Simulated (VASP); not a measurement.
The system is RbBr.

```
CELL_PARAMETERS angstrom
0.00000 3.47210 3.47210
3.47210 0.00000 3.47210
3.47210 3.47210 0.00000
ATOMIC_POSITIONS crystal
Rb 0.00000 0.00000 0.00000
Br 0.50000 0.50000 0.50000
```

Base run:

| Property | Result |
| --- | --- |
| Program | VASP 6.6.1 |
| Functional | LDA |
| Potentials or basis | VASP PAW LDA potentials, release 64 (Rb_sv, Br) |
| Cutoff | 500 eV |
| k mesh | 7 × 7 × 7 |
| Occupations | fermi-dirac, width 0.05 eV |
| Spin | no spin polarisation |

Its results: band gap on the k mesh 3.87 eV; pressure -1.6 GPa.

Question: The run is repeated on the same cell with these changes: functional from LDA to PBE; potentials or basis from VASP PAW LDA potentials, release 64 (Rb_sv, Br) to VASP PAW PBE potentials, release 64 (Rb_sv, Br). What comes out?

Answer: Band gap on the k mesh 4.26 eV; pressure 0.4 GPa.

Caveats: an odd mesh through Γ misses points on the zone boundary, where band edges can lie.

Wall-clock times with 2 atoms in the input: LDA single point, 35 s; PBE single point, 43 s. They ran on one MPI rank of Intel Xeon Platinum 8375C (Ice Lake). Launch command: `mpirun -np 1 vasp_std > vasp.out`. This isn't a like-for-like benchmark. The hosts were shared, so the times are rough.
